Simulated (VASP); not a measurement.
Rb: single point with LDA

The system is Rb.

```
Rb
1.0
    -2.69710    2.69710    2.69710
     2.69710   -2.69710    2.69710
     2.69710    2.69710   -2.69710
Rb
1
Direct
  0.00000 0.00000 0.00000
```

```
Program                : VASP 6.6.1
Task                   : single point
Functional             : LDA
Potentials or basis    : VASP PAW LDA potentials, release 64 (Rb_sv)
Cutoff                 : 500 eV
k mesh                 : 6 × 6 × 6
Occupations            : fermi-dirac, width 0.05 eV
Spin                   : no spin polarisation
Dipole correction      : no
Further INCAR settings : ALGO = Normal; EDIFF = 1e-06; NBANDS = 10
```

| Quantity | Value |
| --- | --- |
| Pressure | 0.0 GPa |
| Band gap on the k mesh | zero (an odd number of electrons rules out a gap without spin polarisation) |

Levels at points of the mesh, in eV from the Fermi level:
```csv
k point,band 1,band 2,band 3,band 4,band 5,band 6,band 7,band 8,band 9
"(0.00, 0.00, 0.00)",-28.74,-12.82,-12.82,-12.82,-2.20,3.69,3.69,3.69,4.78
"(0.50, 0.00, 0.00)",-28.73,-12.98,-12.87,-12.82,0.15,0.95,2.53,4.45,5.44
"(0.50, 0.50, 0.50)",-28.72,-12.93,-12.93,-12.93,1.15,1.15,3.64,3.64,3.64
```

Wall time 12 s on 1 thread of Intel Xeon 8481C, with other jobs on the host, peak memory 0.16 GiB.
